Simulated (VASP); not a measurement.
# WSe2: relaxation of cell and atoms with r2SCAN+rVV10

WSe2:

```
W Se
1.0
     3.27903    0.00000    0.00000
    -1.63951    2.83972    0.00000
     0.00000    0.00000   12.78861
W Se
2 4
Direct
  0.33333 0.66667 0.25000
  0.66667 0.33333 0.75000
  0.33333 0.66667 0.61829
  0.66667 0.33333 0.11829
  0.33333 0.66667 0.88171
  0.66667 0.33333 0.38171
```

- Program: VASP 6.6.1
- Task: relaxation of cell and atoms
- Functional: r2SCAN
- Dispersion: rVV10
- Potentials or basis: VASP PAW PBE potentials, release 64 (W_sv, Se)
- Cutoff: 550 eV
- k mesh: 12 × 12 × 2
- Occupations: fermi-dirac, width 0.02 eV
- Spin: no spin polarisation
- Dipole correction: no
- Second try: timeout
- Further INCAR settings: ALGO = Normal; EDIFF = 1e-07; IBRION = 2; EDIFFG = -0.005; NSW = 80; ISIF = 3

```yaml
Relaxed_volume: 20.77 Å³/atom
Relaxed_cell: a = 3.305 Å, b = 3.305 Å, c = 13.172 Å, α = 90.00°, β = 90.00°, γ = 120.00°
Space_group_after_relaxing_to_0.1_Å: P6_3/mmc (No. 194)
Energy_gained_by_relaxing: 7.2 meV/atom
Ionic_steps: 11
Pressure_after_relaxing: 0.0 GPa
Band_gap_on_the_k_mesh: 1.14 eV (least direct gap 1.60 eV)
```

Forces on the atoms (eV/Å):
```
W    0.000  0.000  0.000
W    0.000  0.000  0.000
Se   0.000  0.000  0.003
Se   0.000  0.000  0.003
Se   0.000  0.000 -0.003
Se   0.000  0.000 -0.003
```

Step by step:
| step | energy change (eV) | largest force (eV/Å) | pressure (GPa) | volume (Å³) |
| --- | --- | --- | --- | --- |
| 1 | 0.0000 | 0.2438 | 1.31 | 119.08 |
| 2 | -0.0175 | 0.2888 | -0.96 | 121.89 |
| 3 | -0.0178 | 0.2833 | -0.68 | 121.52 |
| 4 | -0.0217 | 0.1268 | 1.05 | 121.52 |
| 5 | -0.0245 | 0.0351 | 0.36 | 121.52 |
| 6 | -0.0328 | 0.0223 | 0.27 | 122.25 |
| 7 | -0.0427 | 0.0067 | 0.14 | 124.08 |
| 8 | -0.0431 | 0.0111 | 0.12 | 124.47 |
| 9 | -0.0431 | 0.0118 | 0.12 | 124.54 |
| 10 | -0.0426 | 0.0571 | -0.41 | 124.92 |
| 11 | -0.0431 | 0.0025 | 0.01 | 124.62 |

Final structure:
```
W Se
1.0
     3.30518    0.00000    0.00000
    -1.65259    2.86237    0.00000
     0.00000    0.00000   13.17230
W Se
2 4
Direct
  0.33333 0.66667 0.25000
  0.66667 0.33333 0.75000
  0.33333 0.66667 0.62338
  0.66667 0.33333 0.12338
  0.33333 0.66667 0.87662
  0.66667 0.33333 0.37662
```

Levels at points of the mesh, in eV from the valence-band top:
```tsv
k point	band 24	band 25	band 26	band 27	band 28	band 29
(0.00, 0.00, 0.00)	-1.29	-1.05	0.00	2.75	2.75	2.79
(0.50, 0.00, 0.00)	-1.47	-1.33	-1.30	2.20	2.23	2.44
(0.00, 0.00, 0.50)	-1.67	-0.25	-0.25	2.76	2.76	2.76
(0.50, 0.00, 0.50)	-1.40	-1.39	-1.39	2.21	2.21	2.60
```

It took 100 min on 8 MPI ranks on AMD EPYC 7R13 Processor (Zen 3), on a shared host, peak memory 0.69 GiB a rank.

Caveat: the PAW data sets were made with another functional, which shifts forces and pressure a little; spin-orbit coupling is left out, which moves the levels of the heavy elements. Zero-point motion and thermal expansion aren't in these numbers.
